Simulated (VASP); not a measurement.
# Mo: single point with PBE

Crystal: Mo.

```
Mo
1.0
     0.00000    2.89067    2.89067
     2.89067    0.00000    2.89067
     2.89067    2.89067    0.00000
Mo
2
Cartesian
  0.0000 0.0000 0.0000
  1.4453 1.4453 1.4453
```

This isn't the form of Mo at room conditions, which is bcc.

```
Program             : VASP 6.6.1
Task                : single point
Functional          : PBE
Potentials or basis : VASP PAW PBE potentials, release 64 (Mo_sv)
Cutoff              : 520 eV
k mesh              : 11 × 11 × 11
Occupations         : fermi-dirac, width 0.05 eV
Spin                : no spin polarisation
```

```json
{"Pressure": "-4.4 GPa", "Band gap on the k mesh": "zero (bands 14 and 15 overlap by 0.47 eV)"}
```

Levels at points of the mesh, in eV from the Fermi level:
| k point | band 10 | band 11 | band 12 | band 13 | band 14 | band 15 | band 16 | band 17 | band 18 | band 19 |
| --- | --- | --- | --- | --- | --- | --- | --- | --- | --- | --- |
| (0.00, 0.00, 0.00) | -2.02 | -2.02 | -1.27 | -1.27 | -1.27 | 1.25 | 1.25 | 1.25 | 4.10 | 4.10 |

Wall time 79 s on 1 thread of Intel Xeon 8259CL, on a shared host, peak memory 0.19 GiB.

Caveat: the cell stands under tension.
